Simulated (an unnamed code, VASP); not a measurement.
**MoS2: VASP beside the unnamed code**

```
S Mo
1.0
     3.15052    0.00000    0.00000
    -1.57526    2.72843    0.00000
     0.00000    0.00000   68.53257
S Mo
8 4
Cartesian
  0.0000 1.8190 23.6227
  0.0000 1.8190 26.7570
  1.5753 0.9095 29.6775
  1.5753 0.9095 32.8085
  0.0000 1.8190 35.7241
  0.0000 1.8190 38.8551
  1.5753 0.9095 41.7755
  1.5753 0.9095 44.9099
  1.5753 0.9095 25.1907
  0.0000 1.8190 31.2430
  1.5753 0.9095 37.2896
  0.0000 1.8190 43.3419
```

Alike in both runs: functional PBE; dispersion D3(BJ); k mesh 12 × 12 × 1; no spin polarisation.

The unnamed code relaxed the structure, and its values are those at the end. VASP's run is a single point on that final structure, the one shown.

```csv
,VASP,unnamed code
version,VASP 6.6.1,unnamed code
potentials or method,"VASP PAW PBE potentials, release 64 (S, Mo_sv)","scalar-relativistic, plane waves, PAW"
plane-wave cutoff (eV),520,420
occupations,"gaussian, width 0.01 eV",fixed
valence electrons in the cell,104,104
```

The unnamed code gave:

- gap on the k mesh at the Fermi level (eV): 0.92
- least direct gap on the mesh (eV): 1.71
- rms of the force components (eV/Å): 0.000

Task: Estimate VASP's values.

Result: gap on the k mesh at the Fermi level (eV): 0.94; least direct gap on the mesh (eV): 1.72; rms of the force components (eV/Å): 0.006.

Time and hardware:

|  | VASP | unnamed code |
| --- | --- | --- |
| wall time | not given | 22 s |
| run on | 4 cores (one MPI rank each) | 8 threads |
| processor | Intel Xeon Platinum 8259CL (Skylake/Cascade Lake) | Arm Neoverse V1 |
| launch command | `mpirun -np 4 vasp_std > vasp.out` | `dft run input.yaml --threads 8 --pin off --max-ram 22528MiB --backend cpu --events-out ev --progress --plain --runs-dir out` |

Each run was timed once on a shared host, so it is rough. The unnamed code's time covers its whole relaxation, of 2 steps. The unnamed code was a development build.
